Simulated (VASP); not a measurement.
# TaS2 in VASP: single point with PBE

Aim: the single point of TaS2 with PBE.

All numbers are computed with VASP 6.6.1; they aren't measurements. Logs are shortened: lines on timing, memory, paths and dates and some standing lists are left out, and cuts for length are marked.

## Step 1: The cell of the first run

The cell holds a slab with vacuum, 12 atoms: a = 6.738 Å, b = 6.738 Å, c = 26.920 Å, α = 90.00°, β = 90.00°, γ = 120.00°.

## Step 2: Single point, PBE

INCAR reads:

```
SYSTEM = TaS2
ALGO     = Normal         ! electronic algorithm
DIPOL    = 0.5 0.5 0.326
EDIFF    = 1E-6           ! SCF threshold, eV
ENCUT    = 400            ! plane-wave cutoff, eV
GGA      = PE             ! functional
GGA_COMPAT= .FALSE.      
IDIPOL   = 3            
ISIF     = 2              ! what is computed and relaxed
ISMEAR   = 0              ! smearing method
LASPH    = .TRUE.         ! aspherical terms in the spheres
LCHARG   = .FALSE.        ! write CHGCAR
LDIPOL   = .TRUE.       
LREAL    = .FALSE.        ! projectors in reciprocal space
LWAVE    = .FALSE.        ! write WAVECAR
NBANDS   = 58             ! bands
NELM     = 120            ! most SCF steps
NELMDL   = -8           
PREC     = Accurate       ! precision mode
SIGMA    = 0.04           ! smearing width, eV
```

KPOINTS reads:

```
k-points
0
G
  6 6 1
  0 0 0
```

POSCAR reads:

```
TaS2
1.0
    6.7380861226      0.0000000000      0.0000000000
   -3.3690430613      5.8353537550      0.0000000000
    0.0000000000      0.0000000000     26.9200000000
S Ta
8 4
Direct
    0.3333333333      0.1666666667      0.2679527811
    0.3309035796      0.6654245496      0.2697422171
    0.8298359784      0.1666317248      0.2679443534
    0.8296639182      0.6630024790      0.2679709345
    0.3333290877      0.1666268930      0.3842054952
    0.3308956981      0.6654583941      0.3824430040
    0.8298456960      0.1666273472      0.3842146602
    0.8296880539      0.6630354754      0.3841876549
    0.1598598876      0.3232978616      0.3260989550
    0.1599260215      0.8365636953      0.3260946323
    0.6642735422      0.3319365388      0.3260942756
    0.6730217543      0.8365677842      0.3260975385
```

Potentials or basis: VASP PAW PBE potentials, release 64 (S, Ta_pv).

The run is started by

```
$ cat potpaw_PBE.64/S/POTCAR potpaw_PBE.64/Ta_pv/POTCAR > POTCAR
$ mpirun -np 1 vasp_std > vasp.out
```

OUTCAR:

```text
SYSTEM = TaS2
   EDIFF = 1E-6
   ENCUT = 400
   GGA = PE
   ISIF = 2
   ISMEAR = 0
   LASPH = .TRUE.
   LREAL = .FALSE.
   NELM = 120
   NELMDL = -8
   PREC = Accurate

 ion  position               nearest neighbor table
   1  0.333  0.167  0.268-  10 2.48   9 2.48  11 2.49
   2  0.331  0.665  0.270-  10 2.51  12 2.51   9 2.51
   3  0.830  0.167  0.268-   9 2.48  12 2.48  11 2.49
   4  0.830  0.663  0.268-  12 2.48  10 2.48  11 2.49
   5  0.333  0.167  0.384-  10 2.48   9 2.48  11 2.49
   6  0.331  0.665  0.382-  10 2.51  12 2.51   9 2.51
   7  0.830  0.167  0.384-   9 2.48  12 2.48  11 2.49
   8  0.830  0.663  0.384-  12 2.48  10 2.48  11 2.49
   9  0.160  0.323  0.326-   7 2.48   5 2.48   3 2.48   1 2.48   6 2.51   2 2.51  10 3.28  12 3.28
                            11 3.37  11 3.37  12 3.46  10 3.46
  10  0.160  0.837  0.326-   5 2.48   8 2.48   1 2.48   4 2.48   6 2.51   2 2.51   9 3.28  12 3.28
                            11 3.37  11 3.37  12 3.46   9 3.46
  11  0.664  0.332  0.326-   7 2.49   5 2.49   3 2.49   8 2.49   1 2.49   4 2.49  12 3.37  10 3.37
                             9 3.37   9 3.37  10 3.37  12 3.37
  12  0.673  0.837  0.326-   7 2.48   8 2.48   3 2.48   4 2.48   6 2.51   2 2.51   9 3.28  10 3.28
                            11 3.37  11 3.37  10 3.46   9 3.46

  LATTYP: Found a hexagonal cell.
 ALAT       =     6.7380861226
 C/A-ratio  =     3.9951997511

  Lattice vectors:

 A1 = (   6.7380861226,   0.0000000000,   0.0000000000)
 A2 = (  -3.3690430613,   5.8353537550,   0.0000000000)
 A3 = (   0.0000000000,   0.0000000000,  26.9200000000)

Analysis of symmetry for initial positions (statically):
=====================================================================
 Subroutine PRICEL returns:
 Original cell was already a primitive cell.

 Routine SETGRP: Setting up the symmetry group for a
 hexagonal supercell.

 Subroutine GETGRP returns: Found  1 space group operations
 (whereof  1 operations were pure point group operations)
 out of a pool of 24 trial point group operations.

The static configuration has the point symmetry C_1 .

Analysis of symmetry for dynamics (positions and initial velocities):
=====================================================================
 Subroutine PRICEL returns:
 Original cell was already a primitive cell.

 Routine SETGRP: Setting up the symmetry group for a
 hexagonal supercell.

 Subroutine GETGRP returns: Found  1 space group operations
 (whereof  1 operations were pure point group operations)
 out of a pool of 24 trial point group operations.

The dynamic configuration has the point symmetry C_1 .

 Subroutine INISYM returns: Found  1 space group operations
 (whereof  1 operations are pure point group operations),
 and found     1 'primitive' translations

----------------------------------------------------------------------------------------

                                     Primitive cell

  volume of cell :    1058.4706

  direct lattice vectors                    reciprocal lattice vectors
     6.738086123  0.000000000  0.000000000     0.148410095  0.085684608  0.000000000
    -3.369043061  5.835353755  0.000000000     0.000000000  0.171369216  0.000000000
     0.000000000  0.000000000 26.920000000     0.000000000  0.000000000  0.037147103

  length of vectors
     6.738086123  6.738086123 26.920000000     0.171369216  0.171369216  0.037147103

  position of ions in fractional coordinates (direct lattice)
     0.333333333  0.166666667  0.267952781
     0.330903580  0.665424550  0.269742217
     0.829835978  0.166631725  0.267944353
     0.829663918  0.663002479  0.267970934
     0.333329088  0.166626893  0.384205495
     0.330895698  0.665458394  0.382443004
     0.829845696  0.166627347  0.384214660
     0.829688054  0.663035475  0.384187655
     0.159859888  0.323297862  0.326098955
     0.159926021  0.836563695  0.326094632
     0.664273542  0.331936539  0.326094276
     0.673021754  0.836567784  0.326097539

  ion indices of the primitive-cell ions
   primitive index   ion index
                 1           1
                 2           2
                 3           3
                 4           4
                 5           5
                 6           6
                 7           7
                 8           8
                 9           9
                10          10
                11          11
                12          12

----------------------------------------------------------------------------------------

 KPOINTS: k-points

Automatic generation of k-mesh.
 Grid dimensions read from file:
 generate k-points for:    6    6    1

 Generating k-lattice:

  Cartesian coordinates                     Fractional coordinates (reciprocal lattice)
     0.024735016  0.014280768  0.000000000     0.166666667  0.000000000  0.000000000
     0.000000000  0.028561536  0.000000000     0.000000000  0.166666667  0.000000000
     0.000000000  0.000000000  0.037147103     0.000000000  0.000000000  1.000000000

  Length of vectors
     0.028561536  0.028561536  0.037147103

  Shift w.r.t. Gamma in fractional coordinates (k-lattice)
     0.000000000  0.000000000  0.000000000

 Subroutine IBZKPT returns following result:
 ===========================================

 Found     20 irreducible k-points:

 Following reciprocal coordinates:
            Coordinates               Weight
  0.000000  0.000000  0.000000      1.000000
  0.166667  0.000000  0.000000      2.000000
  0.000000  0.166667  0.000000      2.000000
 -0.166667  0.166667  0.000000      2.000000
  0.333333  0.000000  0.000000      2.000000
  0.000000  0.333333  0.000000      2.000000
[... 12 lines left out ...]
  0.500000 -0.166667  0.000000      2.000000
  0.333333  0.333333  0.000000      2.000000
   k-points           NKPTS =     20   k-points in BZ     NKDIM =     20   number of bands    NBANDS=     58
   number of dos      NEDOS =    301   number of ions     NIONS =     12
   total plane-waves  NPLWV = 414720
   dimension x,y,z NGX =    48 NGY =   48 NGZ =  180
   dimension x,y,z NGXF=    96 NGYF=   96 NGZF=  360
   ions per type =               8   4
   NGX,Y,Z   is equivalent  to a cutoff of  11.84, 11.84, 11.12 a.u.
   NGXF,Y,Z  is equivalent  to a cutoff of  23.69, 23.69, 22.23 a.u.
 SYSTEM =  TaS2
   PREC   = accura    normal or accurate (medium, high low for compatibility)
   ISTART =      0    job   : 0-new  1-cont  2-samecut
   ICHARG =      2    charge: 1-file 2-atom 10-const
   ISPIN  =      1    spin polarized calculation?
   LNONCOLLINEAR =      F non collinear calculations
   LSORBIT =      F    spin-orbit coupling
   LASPH  =      T    aspherical Exc in radial PAW
   ENCUT  =  400.0 eV  29.40 Ry    5.42 a.u.  10.99 10.99 43.90*2*pi/ulx,y,z
   NELM   =    120;   NELMIN=  2; NELMDL= -8     # of ELM steps
   EDIFF  = 0.1E-05   stopping-criterion for ELM
   LREAL  =      F    real-space projection
   EDIFFG = 0.1E-04   stopping-criterion for IOM
   NSW    =      0    number of steps for IOM
   IBRION =     -1    ionic relax: 0-MD 1-quasi-New 2-CG
   NFREE  =      0    steps in history (QN), initial steepest desc. (CG)
   ISIF   =      2    stress and relaxation
   ISYM   =      2    0-nonsym 1-usesym 2-fastsym
   POTIM  = 0.5000    time-step for ionic-motion
   TEBEG  =    0.0;   TEEND  =   0.0 temperature during run
   PSTRESS=    0.0 pullay stress
   NELECT =      92.0000    total number of electrons
   NUPDOWN=      -1.0000    fix difference up-down
   EMIN   =  10.00;   EMAX   =-10.00  energy-range for DOS
   EFERMI =   0.00;   METHOD = LEGACY
   ISMEAR =     0;   SIGMA  =   0.04  broadening in eV -4-tet -1-fermi 0-gaus
   EFERMI_NEDOS =   21; number of points for ismear=-14 and -15
   IALGO  =     38    algorithm
   IMIX   =      4    mixing-type and parameters
     AMIX     =   0.40;   BMIX     =  1.00
     AMIX_MAG =   1.60;   BMIX_MAG =  1.00
  volume/ion in A,a.u.               =      88.21       595.24
  Fermi-wavevector in a.u.,A,eV,Ry     =   0.725178  1.370387  7.155071  0.525883
  Thomas-Fermi vector in A             =   1.815834
   LORBIT       =      0    0 simple, 1 ext, 2 COOP (PROOUT), +10 PAW based schemes
   GGA     = PE    functional components
   LHFCALC =     F    Hartree Fock is set to
   AEXX    =    0.0000 exact exchange contribution
   IVDW    =     0    specifies the selected vdW correction
   LEPSILON=     F    determine dielectric tensor
   LRPA    =     F    only Hartree local field effects (RPA)
 non-spin polarized calculation
 Gauss-broadening in eV      SIGMA  =   0.04
  energy-cutoff  :      400.00
  volume of cell :     1058.47
 maximum number of plane-waves:     19258
 NGX is ok and might be reduce to    48
   NGX = 21   NGY = 21   NGZ = 87

 number of electron      92.0000009 magnetization

 dipolmoment           0.000000      0.000000     -0.000386 electrons x Angstroem

 Free energy of the ion-electron system (eV)
  ---------------------------------------------------
  ext. energy  EPLUGINS =         0.00000000
  ---------------------------------------------------
  free energy    TOTEN  =       -92.84457106 eV

  energy without entropy =      -92.83602041  energy(sigma->0) =      -92.84029573

 E-fermi :  -3.6388     XC(G=0):  -2.7023

 val. band max:       -3.6620282191   @ k =  -0.3333   0.3333   0.0000
 cond. band min:      -3.6250871395   @ k =   0.3333   0.3333   0.0000
 fundamental gap:      0.0369410796
 Fermi energy:        -3.6387929450

 k-point     1 :       0.0000    0.0000    0.0000
  band No.  band energies     occupation
      1     -38.4181      2.00000
      2     -38.4166      2.00000
      3     -38.2881      2.00000
      4     -38.2137      2.00000
      5     -38.2094      2.00000
      6     -38.1910      2.00000
[... 1209 lines left out ...]
     57      -0.0367      0.00000
     58      -0.0085      0.00000

------------------------ aborting loop because EDIFF is reached ----------------------------------------

 vacuum level on the upper side and lower side of the slab       (xc-potential included)        -0.009        -0.006

  FORCE on cell =-STRESS in cart. coord.  units (eV):
  Direction    XX          YY          ZZ          XY          YZ          ZX
  --------------------------------------------------------------------------------------
  -------------------------------------------------------------------------------------
  Total       -2.9215373     -2.9052294     -0.0168494      0.0018983     -0.0010326     -0.0008121
  in kB       -4.4222493     -4.3975644     -0.0255045      0.0028734     -0.0015629     -0.0012292
  external PRESSURE =      -2.9484394 kB  Pullay stress =       0.0000000 kB

 VOLUME and BASIS-vectors are now :
 -----------------------------------------------------------------------------
  energy-cutoff  :      400.00
  volume of cell :     1058.47
      direct lattice vectors                 reciprocal lattice vectors
     6.738086123  0.000000000  0.000000000     0.148410095  0.085684608  0.000000000
    -3.369043061  5.835353755  0.000000000     0.000000000  0.171369216  0.000000000
     0.000000000  0.000000000 26.920000000     0.000000000  0.000000000  0.037147103

 POSITION                                       TOTAL-FORCE (eV/Angst)
 -----------------------------------------------------------------------------------
      1.68452      0.97256      7.21329        -0.001608     -0.001897     -0.003170
     -0.01219      3.88299      7.26146         0.000788      0.000116     -0.000998
      5.03012      0.97236      7.21306         0.000090     -0.001260     -0.003706
      3.35666      3.86885      7.21378         0.001587      0.003330     -0.002216
      1.68463      0.97233     10.34281        -0.001566      0.000544      0.012627
     -0.01235      3.88319     10.29537         0.002063     -0.001366      0.003828
      5.03020      0.97233     10.34306        -0.001423     -0.000430      0.013615
      3.35671      3.86905     10.34233         0.001319      0.000848      0.011433
     -0.01205      1.88656      8.77858        -0.000053      0.009550     -0.007297
     -1.74082      4.88165      8.77847         0.008200     -0.007181     -0.008058
      3.35762      1.93697      8.77846        -0.002135      0.003197     -0.008336
      1.71645      4.88167      8.77855        -0.007261     -0.005452     -0.007723
 -----------------------------------------------------------------------------------
    total drift:                               -0.000055      0.000025      0.000751

  FREE ENERGIE OF THE ION-ELECTRON SYSTEM (eV)
  ---------------------------------------------------
  free  energy   TOTEN  =       -92.8445710581 eV

  energy  without entropy=      -92.8360204086  energy(sigma->0) =      -92.84029573

 vacuum level on the upper side and lower side of the slab         2.330         2.332
```

Wall time 75 min (1 thread of Intel Xeon 8259CL, shared host); peak memory 1.2 GiB.

Results:

```yaml
Free_energy: -92.8446 eV
Largest_force: 0.014 eV/Å
Band_gap_on_the_k_mesh: zero (bands 46 and 47 overlap by 0.27 eV)
```

Forces in eV/Å, atoms in the order of the input:
```
S   -0.002 -0.002 -0.003
S    0.001  0.000 -0.001
S    0.000 -0.001 -0.004
S    0.002  0.003 -0.002
S   -0.002  0.001  0.013
S    0.002 -0.001  0.004
S   -0.001  0.000  0.014
S    0.001  0.001  0.011
Ta   0.000  0.010 -0.007
Ta   0.008 -0.007 -0.008
Ta  -0.002  0.003 -0.008
Ta  -0.007 -0.005 -0.008
```

Caveat: spin-orbit coupling is left out, which moves the levels of the heavy elements.
